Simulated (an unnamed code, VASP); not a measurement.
# N in VASP and in the unnamed code

```
N
1.0
     4.37978    0.00000    0.00000
    -2.18989    3.79300    0.00000
     0.00000    0.00000    7.35915
N
4
Direct
  0.33333 0.66667 0.32472
  0.33333 0.66667 0.17528
  0.66667 0.33333 0.82472
  0.66667 0.33333 0.67528
```

Alike in both runs: task relaxation of cell and atoms; functional PBEsol; k mesh 6 × 6 × 4; occupations gaussian, width 0.02 eV; no spin polarisation.

|  | VASP | unnamed code |
| --- | --- | --- |
| version | VASP 6.6.1 | unnamed code |
| potentials or method | VASP PAW PBE potentials, release 64 (N) | scalar-relativistic, plane waves, PAW |
| plane-wave cutoff (eV) | 600 | 520 |
| valence electrons in the cell | 20 | 20 |

VASP gave:

```
gap on the k mesh at the Fermi level, each at its own relaxed structure (eV)  : 6.89
relaxed volume (Å³/atom)                                                      : 26.85
relaxed length of the cell vector where the two differ most in proportion (Å) : 4.245
```

Question: Estimate the unnamed code's values.

Answer: gap on the k mesh at the Fermi level, each at its own relaxed structure (eV): 7.36; relaxed volume (Å³/atom): 32.48; relaxed length of the cell vector where the two differ most in proportion (Å): 4.626.

VASP's potentials were made for PBE, not for PBEsol. One of these differences is far larger than is usual between the two programs; its cause wasn't traced. The unnamed code's warnings: xc potential rough in thin density.

Noted on VASP's run: the standard files for N, O and F lose accuracy on very short bonds.

How long it took:

- unnamed code: 17 s of wall time on 2 threads of an Intel Xeon Platinum 8375C (Ice Lake), started by `dft run input.yaml --threads 2 --pin off --max-ram 4096MiB --backend cpu --events-out ev --progress --plain --runs-dir out`.

Each time is that of a single run on a host shared with other jobs, which can slow it. The unnamed code's time covers its whole relaxation, of 15 steps. The unnamed code was a development build. These times show the scale of the cost.
